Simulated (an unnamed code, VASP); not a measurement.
**Two plane-wave programs on W**

INCAR

```
ALGO = Normal ; DIPOL = 0.5 0.5 0.649
EDIFF = 1E-6 ; ENCUT = 400
GGA = PS ; GGA_COMPAT = False
IDIPOL = 3 ; ISIF = 2
ISMEAR = 1 ; LASPH = True
LCHARG = True ; LDIPOL = True
LELF = True ; LREAL = False
LVACPOTAV = True ; LVHAR = True
LWAVE = False ; NBANDS = 36
NELM = 120 ; NELMDL = -8
PREC = Accurate ; SIGMA = 0.1
```

File KPOINTS:

```
k-points
0
Gamma
  14 14 1
```

Contents of POSCAR:

```
W
1.0
    2.7100748564      0.0000000044      0.0000000000
   -0.9033583146      2.5550830677      0.0000000000
    0.0000000000      0.0000000000     28.4810805750
W
4
Direct
    0.5000000000      0.5000000000      0.5314260194
    0.0000000000      0.0000000000      0.6099090613
    0.5000000000      0.5000000000      0.6887362026
    0.0000000000      0.0000000000      0.7649659419
```

Input for the unnamed code:

```yaml
crystal:
  lattice:
    - [2.7100748564, 4.4e-09, 0.0]
    - [-0.9033583146, 2.5550830677, 0.0]
    - [0.0, 0.0, 28.481080575]
  atoms:
    - { symbol: W, position: [0.5, 0.5, 0.5314260194] }
    - { symbol: W, position: [0.0, 0.0, 0.6099090613] }
    - { symbol: W, position: [0.5, 0.5, 0.6887362026] }
    - { symbol: W, position: [0.0, 0.0, 0.7649659419] }
basis:
  ecutwfc: 420
kpoints:
  mp_grid: { grid: [14, 14, 1] }
hamiltonian:
  xc: pbesol
scf:
  occupations: { method: methfessel_paxton, width: 0.1 }
  n_extra_bands: 7
  max_iter: 160
output:
  forces: true
  eigenvalues: true
  write_density: true
  write_potential: true
  elf: true
  volumetric_format: npy
efield:
  axis: 3
  dipole_correction: true
```

Alike in both runs: task single point; functional PBEsol; k mesh 14 × 14 × 1; occupations methfessel-paxton of order 1, width 0.1 eV; no spin polarisation.

|  | VASP | unnamed code |
| --- | --- | --- |
| version | VASP 6.6.1 | unnamed code |
| potentials or method | VASP PAW PBE potentials, release 64 (W_sv) | scalar-relativistic, plane waves, PAW |
| plane-wave cutoff (eV) | 400 | 420 |
| valence electrons in the cell | 56 | 56 |

|  | VASP | unnamed code | unnamed code less VASP |
| --- | --- | --- | --- |
| gap on the k mesh at the Fermi level (eV) | none | none | - |
| rms of the force components (eV/Å) | 0.230 | 0.235 | +0.0044 |

VASP's potentials were made for PBE, not for PBEsol. Atom by atom the forces differ by 0.015 eV/Å (rms over components). A gap of «none» marks a metal or a gap that the smearing closes. The functional is the same, so the differences come from potentials, cutoffs and numerics. The unnamed code's warnings: xc potential rough in thin density.

Neither program's run includes spin-orbit coupling.

How long it took:

- unnamed code: 24 s of wall time on 2 threads of an Intel Xeon Platinum 8259CL (Skylake/Cascade Lake), started by `dft run input.yaml --threads 2 --pin off --max-ram 5120MiB --backend cpu --events-out ev --progress --plain --runs-dir out`.

Each time is that of a single run on a shared host, so it is rough. A run may also have computed things that aren't shown. The unnamed code was a development build. These times show the scale of the cost.
